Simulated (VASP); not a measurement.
# B3P2 (P-3m1) in VASP: relaxation of cell and atoms with PBE

Aim: the relaxation of cell and atoms of B3P2 with PBE.

All numbers are computed with VASP 6.6.1; they aren't measurements. Logs are shortened: lines on timing, memory, paths and dates and some standing lists are left out, and cuts for length are marked.

**1. The cell of the first run**

It takes space group P-3m1 (No. 164, trigonal). The conventional cell has a = 3.394 Å, b = 3.394 Å, c = 5.281 Å, α = 90.00°, β = 90.00°, γ = 120.00°. B (site symmetry -3m) has 6 P at 2.35 Å and 6 B at 2.71 Å within 3.1 Å. Within 2.8 Å of B (site symmetry 3m) lie 4 P at 2.04 to 2.11 Å and 6 B at 2.49 to 2.71 Å. P (site symmetry 3m) has 7 B at 2.04 to 2.35 Å within 2.7 Å.

**2. Relaxation of cell and atoms, PBE**

File INCAR:

```
  PREC = Accurate
  ENCUT = 1230
  EDIFF = 1E-7
  ISMEAR = 0
  SIGMA = 0.1
  LREAL = F
  LASPH = T
  NELM = 120
  ALGO = Normal
  ISIF = 3
  LWAVE = F
  LCHARG = F
  GGA = PE
  IBRION = 2
  NSW = 90
  EDIFFG = -0.04
  GGA_COMPAT = F
  NELMIN = 4
```

File KPOINTS:

```
regular mesh
0
Gamma
  6 6 4
```

File POSCAR:

```
B3P2
1.0
    3.3942668182      0.0000000000      0.0000000000
   -1.6971334091      2.9395212918      0.0000000000
    0.0000000000      0.0000000000      5.2809278161
B P
3 2
Direct
    0.0000000000      0.0000000000      0.0000000000
    0.3333333333      0.6666666667      0.6450000000
    0.6666666667      0.3333333333      0.3550000000
    0.3333333333      0.6666666667      0.2450000000
    0.6666666667      0.3333333333      0.7550000000
```

Potentials or basis: VASP PAW PBE potentials, release 64 (B_h, P).

Command:

```sh
> cat potpaw_PBE.64/B_h/POTCAR potpaw_PBE.64/P/POTCAR > POTCAR
> mpirun -np 1 vasp_std > vasp.out
```

OUTCAR:

```text
PREC = Accurate
   ENCUT = 1230
   EDIFF = 1E-7
   ISMEAR = 0
   LREAL = F
   LASPH = T
   NELM = 120
   ISIF = 3
   GGA = PE
   IBRION = 2
   NSW = 90
   EDIFFG = -0.04
   NELMIN = 4

 ion  position               nearest neighbor table
   1  0.000  0.000  0.000-
   2  0.333  0.667  0.645-   5 2.04   5 2.04   5 2.04   4 2.11
   3  0.667  0.333  0.355-   4 2.04   4 2.04   4 2.04   5 2.11
   4  0.333  0.667  0.245-   3 2.04   3 2.04   3 2.04   2 2.11
   5  0.667  0.333  0.755-   2 2.04   2 2.04   2 2.04   3 2.11

  LATTYP: Found a hexagonal cell.
 ALAT       =     3.3942668182
 C/A-ratio  =     1.5558375634

  Lattice vectors:

 A1 = (   3.3942668182,   0.0000000000,   0.0000000000)
 A2 = (  -1.6971334091,   2.9395212918,   0.0000000000)
 A3 = (   0.0000000000,   0.0000000000,   5.2809278161)

Analysis of symmetry for initial positions (statically):
=====================================================================
 Subroutine PRICEL returns:
 Original cell was already a primitive cell.

 Routine SETGRP: Setting up the symmetry group for a
 hexagonal supercell.

 Subroutine GETGRP returns: Found 12 space group operations
 (whereof 12 operations were pure point group operations)
 out of a pool of 24 trial point group operations.

The static configuration has the point symmetry D_3d.

Analysis of symmetry for dynamics (positions and initial velocities):
=====================================================================
 Subroutine PRICEL returns:
 Original cell was already a primitive cell.

 Routine SETGRP: Setting up the symmetry group for a
 hexagonal supercell.

 Subroutine GETGRP returns: Found 12 space group operations
 (whereof 12 operations were pure point group operations)
 out of a pool of 24 trial point group operations.

The dynamic configuration has the point symmetry D_3d.

 Subroutine INISYM returns: Found 12 space group operations
 (whereof 12 operations are pure point group operations),
 and found     1 'primitive' translations

----------------------------------------------------------------------------------------

                                     Primitive cell

  volume of cell :      52.6906

  direct lattice vectors                    reciprocal lattice vectors
     3.394266818  0.000000000  0.000000000     0.294614435  0.170095723  0.000000000
    -1.697133409  2.939521292  0.000000000     0.000000000  0.340191446  0.000000000
     0.000000000  0.000000000  5.280927816     0.000000000  0.000000000  0.189360664

  length of vectors
     3.394266818  3.394266818  5.280927816     0.340191446  0.340191446  0.189360664

  position of ions in fractional coordinates (direct lattice)
     0.000000000  0.000000000  0.000000000
     0.333333333  0.666666667  0.645000000
     0.666666667  0.333333333  0.355000000
     0.333333333  0.666666667  0.245000000
     0.666666667  0.333333333  0.755000000

  ion indices of the primitive-cell ions
   primitive index   ion index
                 1           1
                 2           2
                 3           3
                 4           4
                 5           5

----------------------------------------------------------------------------------------

 KPOINTS: regular mesh

Automatic generation of k-mesh.
 Grid dimensions read from file:
 generate k-points for:    6    6    4

 Generating k-lattice:

  Cartesian coordinates                     Fractional coordinates (reciprocal lattice)
     0.049102406  0.028349287  0.000000000     0.166666667  0.000000000  0.000000000
     0.000000000  0.056698574  0.000000000     0.000000000  0.166666667  0.000000000
     0.000000000  0.000000000  0.047340166     0.000000000  0.000000000  0.250000000

  Length of vectors
     0.056698574  0.056698574  0.047340166

  Shift w.r.t. Gamma in fractional coordinates (k-lattice)
     0.000000000  0.000000000  0.000000000

 Subroutine IBZKPT returns following result:
 ===========================================

 Found     24 irreducible k-points:

 Following reciprocal coordinates:
            Coordinates               Weight
  0.000000  0.000000  0.000000      1.000000
  0.166667  0.000000  0.000000      6.000000
  0.333333  0.000000  0.000000      6.000000
  0.500000  0.000000  0.000000      3.000000
  0.166667  0.166667  0.000000      6.000000
  0.333333  0.166667  0.000000     12.000000
[... 16 lines left out ...]
  0.333333  0.166667  0.500000     12.000000
  0.333333  0.333333  0.500000      2.000000
   k-points           NKPTS =     24   k-points in BZ     NKDIM =     24   number of bands    NBANDS=     13
   number of dos      NEDOS =    301   number of ions     NIONS =      5
   total plane-waves  NPLWV =  96000
   dimension x,y,z NGX =    40 NGY =   40 NGZ =   60
   dimension x,y,z NGXF=    80 NGYF=   80 NGZF=  120
   ions per type =               3   2
   NGX,Y,Z   is equivalent  to a cutoff of  19.59, 19.59, 18.89 a.u.
   NGXF,Y,Z  is equivalent  to a cutoff of  39.18, 39.18, 37.78 a.u.
 SYSTEM =  unknown system
   PREC   = accura    normal or accurate (medium, high low for compatibility)
   ISTART =      0    job   : 0-new  1-cont  2-samecut
   ICHARG =      2    charge: 1-file 2-atom 10-const
   ISPIN  =      1    spin polarized calculation?
   LNONCOLLINEAR =      F non collinear calculations
   LSORBIT =      F    spin-orbit coupling
   LASPH  =      T    aspherical Exc in radial PAW
   ENCUT  = 1230.0 eV  90.40 Ry    9.51 a.u.   9.71  9.71 15.10*2*pi/ulx,y,z
   NELM   =    120;   NELMIN=  4; NELMDL= -5     # of ELM steps
   EDIFF  = 0.1E-06   stopping-criterion for ELM
   LREAL  =      F    real-space projection
   EDIFFG = -.4E-01   stopping-criterion for IOM
   NSW    =     90    number of steps for IOM
   IBRION =      2    ionic relax: 0-MD 1-quasi-New 2-CG
   NFREE  =      1    steps in history (QN), initial steepest desc. (CG)
   ISIF   =      3    stress and relaxation
   ISYM   =      2    0-nonsym 1-usesym 2-fastsym
   POTIM  = 0.5000    time-step for ionic-motion
   TEBEG  =    0.0;   TEEND  =   0.0 temperature during run
   PSTRESS=    0.0 pullay stress
   NELECT =      19.0000    total number of electrons
   NUPDOWN=      -1.0000    fix difference up-down
   EMIN   =  10.00;   EMAX   =-10.00  energy-range for DOS
   EFERMI =   0.00;   METHOD = LEGACY
   ISMEAR =     0;   SIGMA  =   0.10  broadening in eV -4-tet -1-fermi 0-gaus
   EFERMI_NEDOS =   21; number of points for ismear=-14 and -15
   IALGO  =     38    algorithm
   IMIX   =      4    mixing-type and parameters
     AMIX     =   0.40;   BMIX     =  1.00
     AMIX_MAG =   1.60;   BMIX_MAG =  1.00
  volume/ion in A,a.u.               =      10.54        71.11
  Fermi-wavevector in a.u.,A,eV,Ry     =   1.165239  2.201983 18.473751  1.357782
  Thomas-Fermi vector in A             =   2.301767
   LORBIT       =      0    0 simple, 1 ext, 2 COOP (PROOUT), +10 PAW based schemes
   GGA     = PE    functional components
   LHFCALC =     F    Hartree Fock is set to
   AEXX    =    0.0000 exact exchange contribution
   IVDW    =     0    specifies the selected vdW correction
   LEPSILON=     F    determine dielectric tensor
   LRPA    =     F    only Hartree local field effects (RPA)
 conjugate gradient relaxation of ions
 non-spin polarized calculation
 Gauss-broadening in eV      SIGMA  =   0.10
  energy-cutoff  :     1230.00
  volume of cell :       52.69
 maximum number of plane-waves:      5180
 NGX is ok and might be reduce to    40

--------------------------------------- Ionic step        1  -------------------------------------------

 number of electron      19.0000000 magnetization

 Free energy of the ion-electron system (eV)
  ---------------------------------------------------
  ext. energy  EPLUGINS =         0.00000000
  ---------------------------------------------------
  free energy    TOTEN  =       -25.91037978 eV

  energy without entropy =      -25.90270137  energy(sigma->0) =      -25.90654057

------------------------ aborting loop because EDIFF is reached ----------------------------------------

  FORCE on cell =-STRESS in cart. coord.  units (eV):
  Direction    XX          YY          ZZ          XY          YZ          ZX
  --------------------------------------------------------------------------------------
  -------------------------------------------------------------------------------------
  Total       -2.8227827     -2.8227827      3.5722806     -0.0000000      0.0000000      0.0000000
  in kB      -85.8331818    -85.8331818    108.6233849     -0.0000000      0.0000000      0.0000000
  external PRESSURE =     -21.0143262 kB  Pullay stress =       0.0000000 kB
[... 98 lines left out ...]
  FREE ENERGIE OF THE ION-ELECTRON SYSTEM (eV)
  ---------------------------------------------------
  free  energy   TOTEN  =       -26.0870248499 eV

  energy  without entropy=      -26.0788072730  energy(sigma->0) =      -26.08291606

 E-fermi :  10.0859     XC(G=0): -11.9817

 val. band max:        9.9719185121   @ k =   0.0000   0.0000   0.0000
 cond. band min:      10.1491199938   @ k =   0.1667   0.0000   0.2500
 fundamental gap:      0.1772014816
 Fermi energy:        10.0858780363

 k-point     1 :       0.0000    0.0000    0.0000
  band No.  band energies     occupation
      1      -6.8882      2.00000
      2      -4.0955      2.00000
      3      -2.7866      2.00000
      4       4.2878      2.00000
      5       7.5801      2.00000
      6       9.9719      1.89296
      7       9.9719      1.89296
      8      10.8769      0.00000
      9      10.8769      0.00000
     10      13.8115      0.00000
     11      13.8115      0.00000
     12      15.5214      0.00000
     13      15.5214      0.00000
[... 354 lines left out ...]
  band No.  band energies     occupation
      1      -0.9285      2.00000
      2      -0.9285      2.00000
      3       1.2201      2.00000
      4       1.5752      2.00000
      5       1.5752      2.00000
      6       2.6702      2.00000
      7       6.1723      2.00000
      8       6.4532      2.00000
      9       6.4532      2.00000
     10       7.3817      2.00000
     11       7.3817      2.00000
     12      11.5832      0.00000
     13      17.9152      0.00000

[... ionic steps 4 to 39 ...]

--------------------------------------- Ionic step       40  -------------------------------------------

 number of electron      19.0000000 magnetization

------------------------ aborting loop because EDIFF is reached ----------------------------------------
[... 73 lines left out ...]
--------------------------------------- Ionic step       42  -------------------------------------------

 number of electron      19.0000000 magnetization

 Free energy of the ion-electron system (eV)
  ---------------------------------------------------
  ext. energy  EPLUGINS =         0.00000000
  ---------------------------------------------------
  free energy    TOTEN  =       -28.68103216 eV

  energy without entropy =      -28.67673244  energy(sigma->0) =      -28.67888230

 E-fermi :   8.4538     XC(G=0): -11.4012

 val. band max:        8.1739600215   @ k =   0.1667   0.1667   0.5000
 cond. band min:       8.4749519905   @ k =   0.0000   0.0000   0.0000
 fundamental gap:      0.3009919690
 Fermi energy:         8.4538148164

 k-point     1 :       0.0000    0.0000    0.0000
  band No.  band energies     occupation
      1      -7.8227      2.00000
      2      -4.4451      2.00000
      3      -3.0976      2.00000
      4       4.0252      2.00000
      5       5.9955      2.00000
      6       7.9271      2.00000
      7       7.9271      2.00000
      8       8.4750      0.76500
      9       8.4750      0.76500
     10      11.0439      0.00000
     11      11.0439      0.00000
     12      13.1448      0.00000
     13      13.1448      0.00000
[... 398 lines left out ...]
  FREE ENERGIE OF THE ION-ELECTRON SYSTEM (eV)
  ---------------------------------------------------
  free  energy   TOTEN  =       -28.6810321552 eV

  energy  without entropy=      -28.6767324430  energy(sigma->0) =      -28.67888230

 reached required accuracy - stopping structural energy minimisation
```

Run time: 32 min. Hardware: 1 thread of Intel Xeon Platinum 8259CL at 2.50GHz (Skylake/Cascade Lake), shared host; peak memory 0.35 GiB.

Results:

```
Free energy                           : -28.6810 eV
Relaxed volume                        : 10.47 Å³/atom
Relaxed cell                          : a = 3.072 Å, b = 3.072 Å, c = 6.406 Å, α = 90.00°, β = 90.00°, γ = 120.00°
Space group after relaxing (to 0.1 Å) : P-3m1 (No. 164)
Energy gained by relaxing             : 554.1 meV/atom
Ionic steps                           : 42
Pressure after relaxing               : -0.3 GPa
Largest force after relaxing          : 0.031 eV/Å
Band gap on the k mesh                : zero (an odd number of electrons rules out a gap without spin polarisation)
```

Forces on the atoms (eV/Å):
```
B    0.000  0.000  0.000
B    0.000  0.000  0.002
B    0.000  0.000 -0.002
P    0.000  0.000  0.031
P    0.000  0.000 -0.031
```

Stress tensor (GPa, compression positive):
```
-0.45  0.00  0.00
 0.00 -0.45  0.00
 0.00  0.00  0.10
```

Step by step:
```tsv
step	energy change (eV)	largest force (eV/Å)	pressure (GPa)	volume (Å³)
1	0.0000	0.5412	-2.10	52.69
3	-0.1766	1.2379	18.20	47.60
5	-0.5608	0.5717	-2.08	52.71
7	-0.5769	0.4092	0.66	51.79
9	-0.6118	0.1815	-1.84	52.47
11	-0.6237	0.3111	0.86	51.39
13	-0.6763	0.3455	-0.37	50.49
15	-1.0602	1.4063	3.27	46.29
17	-1.0763	1.7743	11.59	45.34
19	-1.1264	1.6191	5.35	46.12
21	-1.1335	1.6433	6.08	46.03
23	-1.1505	1.7590	9.93	45.66
25	-1.2174	1.7830	10.47	45.73
27	-1.5397	1.7834	13.06	46.09
29	-2.3603	1.7198	20.18	47.54
31	-2.6007	0.7634	11.21	49.07
33	-2.7249	0.3375	1.40	52.15
35	-2.7341	0.0802	0.23	52.33
37	-2.7557	0.1746	-0.94	52.65
39	-2.7662	0.0614	-1.82	52.96
41	-2.7693	0.0517	-0.63	52.53
42	-2.7707	0.0314	-0.27	52.36
```

Final structure:
```xyz
5
Lattice="3.0722 0.0000 0.0000 -1.5361 2.6606 0.0000 0.0000 0.0000 6.4061" Properties=species:S:1:pos:R:3 pbc="T T T"
B     0.0000    0.0000    6.4061
B     0.0000    1.7738    3.0437
B     1.5361    0.8869    3.3624
P     0.0000    1.7738    1.1571
P     1.5361    0.8869    5.2490
```

Caveat: a cell axis changed by over 15 % at a fixed basis, so the end point is rough; an odd number of electrons without spin polarisation forces a metal; a magnetic or distorted state may lie lower.

The gap in the log of VASP goes by the Fermi energy; the results here count the filled bands.